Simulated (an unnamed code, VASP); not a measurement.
**Two plane-wave programs on WC**

```xyz
8
Lattice="2.9726 0.0000 0.0000 -1.4863 2.5743 0.0000 0.0000 0.0000 11.0586" Properties=species:S:1:pos:R:3 pbc="T T T"
W     1.4863    0.8581    9.6995
W     0.0000    1.7162    1.3591
W     0.0000    1.7162    4.1702
W     1.4863    0.8581    6.8885
C     0.0000    0.0000    0.0000
C     0.0000    0.0000    5.5293
C     1.4863    0.8581    2.7647
C     0.0000    1.7162    8.2940
```

Alike in both runs: functional PBE; k mesh 6 × 6 × 2; occupations gaussian, width 0.1 eV; no spin polarisation.

The unnamed code relaxed the structure, and its values are those at the end. VASP's run is a single point on that final structure, the one shown.

```csv
,VASP,unnamed code
version,VASP 6.6.1,unnamed code
potentials or method,"VASP PAW PBE potentials, release 64 (W_sv, C_h)","scalar-relativistic, plane waves, PAW"
plane-wave cutoff (eV),1300,420
valence electrons in the cell,72,72
```

VASP gave:

| Property | Result |
| --- | --- |
| gap on the k mesh at the Fermi level (eV) | none |
| pressure (GPa) | 0.7 |
| rms of the force components (eV/Å) | 0.013 |

**Question.** What did the unnamed code give for the same quantities?

**Answer.** gap on the k mesh at the Fermi level (eV): none; pressure (GPa): -0.2; rms of the force components (eV/Å): 0.012.

A gap of «none» marks a metal or a gap that the smearing closes. The functional is the same, so the differences come from potentials, cutoffs and numerics.

The k mesh is coarse, so the values compare programs but aren't converged. Neither program's run includes spin-orbit coupling.

Time and hardware:

|  | unnamed code | VASP |
| --- | --- | --- |
| wall time | 75 s | not given |
| run on | 1 thread | 1 core |
| processor | Intel Xeon at 2.5 GHz (Skylake/Cascade Lake) | Intel Xeon Platinum 8488C (Sapphire Rapids) |
| launch command | `dft run input.yaml --threads 1 --pin off --max-ram 2560MiB --backend cpu --events-out ev --progress --plain --runs-dir out` | `mpirun -np 1 vasp_std > vasp.out` |

Each time is that of a single run on a shared host, so it is rough. The unnamed code's time covers its whole relaxation, of 7 steps. The unnamed code was a development build. These times show the scale of the cost.
